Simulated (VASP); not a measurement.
# C2F in VASP: notebook, part 2 of 2

VASP 6.6.1. The steps go on from the part before.

## 3. Single point, PBEsol

INCAR reads:

```
SYSTEM = C2F
  PREC = Accurate
  ENCUT = 520
  EDIFF = 1E-6
  ISMEAR = -1
  SIGMA = 0.05
  LREAL = .FALSE.
  LASPH = .TRUE.
  NELM = 120
  ALGO = Normal
  ISIF = 2
  LWAVE = .FALSE.
  LCHARG = .TRUE.
  GGA = PS
  LELF = .TRUE.
  LVHAR = .TRUE.
  NELECT = 59.0
  NBANDS = 42
  GGA_COMPAT = .FALSE.
  NELMDL = -8
```

KPOINTS reads:

```
Automatic mesh
0
G
  4 3 1
  0 0 0
```

POSCAR reads:

```
C2F
1.0
    1.7769010000     -1.7769010000      0.0000000000
    0.0000000000      0.0000000000      3.5538030000
  -13.6255070000    -13.6255070000      0.0000000000
C F
8 4
Direct
    0.9996980000      0.9768190000      0.3996170000
    0.9898070000      0.2602150000      0.6028360000
    0.0204920000      0.0083780000      0.5328730000
    0.0267580000      0.2468040000      0.4690410000
    0.4954640000      0.4769210000      0.5956330000
    0.5013160000      0.7643230000      0.5308020000
    0.5180860000      0.4967750000      0.4666060000
    0.4874510000      0.7380000000      0.4033570000
    0.0083870000      0.1804700000      0.3507120000
    0.0401970000      0.0348110000      0.6516830000
    0.4951320000      0.7171620000      0.6541770000
    0.4990910000      0.5474220000      0.3447100000
```

Potentials or basis: VASP PAW PBE potentials, release 64 (C, F).

Launch:

```
> cat potpaw_PBE.64/C/POTCAR potpaw_PBE.64/F/POTCAR > POTCAR
> mpirun -np 1 vasp_std > vasp.out
```

OUTCAR:

```text
SYSTEM = C2F
   PREC = Accurate
   ENCUT = 520
   EDIFF = 1E-6
   ISMEAR = -1
   LREAL = .FALSE.
   LASPH = .TRUE.
   NELM = 120
   ISIF = 2
   GGA = PS
   NELECT = 59.0
   NELMDL = -8

 ion  position               nearest neighbor table
   1  1.000  0.977  0.400-   9 1.19   8 1.49   8 1.54   4 1.65
   2  0.990  0.260  0.603-  10 1.24   5 1.47   5 1.49   3 1.62
   3  0.020  0.008  0.533-   6 1.49   4 1.49   6 1.57   2 1.62
   4  0.027  0.247  0.469-   3 1.49   7 1.52   7 1.56   1 1.65
   5  0.495  0.477  0.596-  11 1.41   2 1.47   2 1.49   6 1.61
   6  0.501  0.764  0.531-   3 1.49   7 1.56   3 1.57   5 1.61
   7  0.518  0.497  0.467-   8 1.49   4 1.52   4 1.56   6 1.56
   8  0.487  0.738  0.403-  12 1.32   7 1.49   1 1.49   1 1.54
   9  0.008  0.180  0.351-   1 1.19  12 1.80  12 1.83
  10  0.040  0.035  0.652-   2 1.24  11 1.61  11 1.78
  11  0.495  0.717  0.654-   5 1.41  10 1.61  10 1.78
  12  0.499  0.547  0.345-   8 1.32   9 1.80   9 1.83

  LATTYP: Found a simple orthorhombic cell.
 ALAT       =     2.5129174932
[... 198 lines left out ...]
      5     -30.3227      2.00000
      6     -27.5116      2.00000
[... 297 lines left out ...]
     40       1.4836      0.00000
     41       2.1714      0.00000
 [bands above 41 left out]

------------------------ aborting loop because EDIFF is reached ----------------------------------------

  FORCE on cell =-STRESS in cart. coord.  units (eV):
  Direction    XX          YY          ZZ          XY          YZ          ZX
  --------------------------------------------------------------------------------------
  -------------------------------------------------------------------------------------
  Total       15.5928572     15.8154499     37.7710930    -11.2635324      8.7623324      5.4757395
  in kB      145.1767387    147.2491799    351.6664091   -104.8687152     81.5813820     50.9816762
  external PRESSURE =     214.6974426 kB  Pullay stress =       0.0000000 kB

 VOLUME and BASIS-vectors are now :
 -----------------------------------------------------------------------------
  energy-cutoff  :      520.00
  volume of cell :      172.08
      direct lattice vectors                 reciprocal lattice vectors
     1.776901000 -1.776901000  0.000000000     0.281388777 -0.281388777  0.000000000
     0.000000000  0.000000000  3.553803000     0.000000000  0.000000000  0.281388698
   -13.625507000-13.625507000  0.000000000    -0.036695882 -0.036695882  0.000000000

 POSITION                                       TOTAL-FORCE (eV/Angst)
 -----------------------------------------------------------------------------------
     -3.66862     -7.22135      3.47142        -5.775136     -6.166731     -1.205204
     -6.45516     -9.97274      0.92475         5.781046      2.907722      0.060079
     -7.22425     -7.29708      0.02977        -1.253462      1.360139     -0.405399
     -6.34338     -6.43847      0.87709        -0.484185      1.535209     -0.270034
     -7.23541     -8.99619      1.69488        -1.483780     -0.053664      4.693081
     -6.34166     -8.12324      2.71625         0.327334     -1.927500     -2.482848
     -5.43716     -7.27833      1.76544        -0.536321     -0.405638      0.275468
     -4.62979     -6.36210      2.62271         0.736662     -0.602965     -1.376739
     -4.76373     -4.79353      0.64135         5.366493      5.869264     -1.730593
     -8.80809     -8.95094      0.12371        -5.608737     -2.006440      7.485388
     -8.03369     -9.79329      2.54865         1.078687     -2.068151    -10.722660
     -3.81001     -5.58368      1.94543         1.851397      1.558756      5.679460
 -----------------------------------------------------------------------------------
    total drift:                                0.000634     -0.001225     -0.000314

  FREE ENERGIE OF THE ION-ELECTRON SYSTEM (eV)
  ---------------------------------------------------
  free  energy   TOTEN  =       -77.0224330048 eV

  energy  without entropy=      -76.9988264733  energy(sigma->0) =      -77.01062974
```

OSZICAR:

```text
N       E                     dE             d eps       ncg     rms          rms(c)
DAV:   1     0.478848522567E+03    0.47885E+03   -0.30742E+04   588   0.126E+03
DAV:   2    -0.438180039142E+02   -0.52267E+03   -0.49947E+03   778   0.330E+02
DAV:   3    -0.829875356890E+02   -0.39170E+02   -0.38695E+02   718   0.935E+01
[... 21 lines left out ...]
DAV:  25    -0.770223957627E+02   -0.43657E-04   -0.12096E-06   456   0.681E-03    0.182E-03
DAV:  26    -0.770224241330E+02   -0.28370E-04   -0.41368E-07   384   0.493E-03    0.133E-03
DAV:  27    -0.770224297169E+02   -0.55839E-05   -0.11898E-07   360   0.224E-03    0.452E-04
DAV:  28    -0.770224325386E+02   -0.28217E-05   -0.46259E-08   352   0.134E-03    0.171E-04
DAV:  29    -0.770224330048E+02   -0.46622E-06   -0.91913E-09   336   0.580E-04
   1 F= -.77022433E+02 E0= -.77010630E+02  d E =-.236065E-01
```

Run time: 86 s. Hardware: 1 thread of Intel Xeon 8481C, shared host; peak memory 0.27 GiB.

What came out:

| Property | Result |
| --- | --- |
| Free energy | -77.0224 eV |
| Largest force | 10.973 eV/Å |

Forces in eV/Å, atoms in the order of the input:
```
C    -5.775  -6.167  -1.205
C     5.781   2.908   0.060
C    -1.253   1.360  -0.405
C    -0.484   1.535  -0.270
C    -1.484  -0.054   4.693
C     0.327  -1.927  -2.483
C    -0.536  -0.406   0.275
C     0.737  -0.603  -1.377
F     5.366   5.869  -1.731
F    -5.609  -2.006   7.485
F     1.079  -2.068 -10.723
F     1.851   1.559   5.679
```

Caveat: the k points lie up to 0.63 Å⁻¹ apart, too coarse for converged energies and pressures of a metal; the cell carries a net charge on a neutralising background, which shifts energy and pressure; the cell is charged against a uniform background, so pressure and absolute levels hang on convention; there is no dipole correction, which matters where the two faces differ; the PAW data sets were made with another functional, which shifts forces and pressure a little; an odd number of electrons without spin polarisation forces a metal; a magnetic or distorted state may lie lower.
